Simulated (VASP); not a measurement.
Crystal: Cl.

```
Cl
1.0
     3.14500   -2.25000    0.00000
     3.14500    2.25000    0.00000
     0.00000    0.00000    8.21000
Cl
4
Cartesian
  3.1450 0.5850 3.2840
  3.1450 1.6650 7.3890
  3.1450 -0.5850 4.9260
  3.1450 -1.6650 0.8210
```

* Program: VASP 6.6.1
* Task: relaxation of cell and atoms
* Functional: revPBE
* Potentials or basis: VASP PAW PBE potentials, release 64 (Cl)
* Cutoff: 600 eV
* k mesh: 7 × 7 × 4
* Occupations: fermi-dirac, width 0.05 eV
* Spin: no spin polarisation

At the start: pressure 1.7 GPa; volume 29.05 Å³/atom.

Q: How do energy, volume and symmetry change on relaxing?

A: Over 12 steps the energy falls by 87.8 meV/atom and the volume is 55.53 Å³/atom (+91.2 %); space group Cmce (No. 64, to 0.1 Å) before and after.

Step by step:
```
step  energy change (eV)  largest force (eV/Å)  pressure (GPa)  volume (Å³)
   1              0.0000                0.1957            1.67       116.19
   2             -0.0628                0.2396            1.22       121.34
   3             -0.1942                0.3626            0.32       137.62
   4             -0.3059                0.5085           -0.42       174.09
   5             -0.2519                1.3041            1.71       179.60
   6             -0.3251                0.0433            0.27       176.06
   7             -0.3290                0.0679            0.28       179.18
   8             -0.3376                0.1500            0.29       188.74
   9             -0.3430                0.3497            0.40       208.79
  10             -0.3446                0.3124            0.36       210.10
  11             -0.3483                0.2076            0.23       214.06
  12             -0.3513                0.0047            0.00       222.12
```

Final structure:
```
CELL_PARAMETERS angstrom
4.34323 -2.75127 0.00000
4.34323 2.75127 0.00000
0.00000 0.00000 9.29409
ATOMIC_POSITIONS crystal
Cl 0.39926 0.60074 0.41034
Cl 0.10074 0.89926 0.91034
Cl 0.60074 0.39926 0.58966
Cl 0.89926 0.10074 0.08966
```

Caveat: the volume moved by over 15 % at a fixed basis, so the end points are rough; this functional lacks dispersion, which holds the molecules together, so the pressure and a relaxed volume are unreliable; the PAW data sets were made with another functional, which shifts forces and pressure a little; this functional lacks dispersion, which binds layers or chains, so the pressure and a relaxed spacing across them are unreliable.

Run time: the revPBE cell relaxation behind this (4 atoms in its input) took 9.2 min of wall time on one MPI rank of Intel Xeon Platinum 8488C (Sapphire Rapids). Launch command: `mpirun -np 1 vasp_std > vasp.out`. The host was shared with other jobs, which can slow a run.
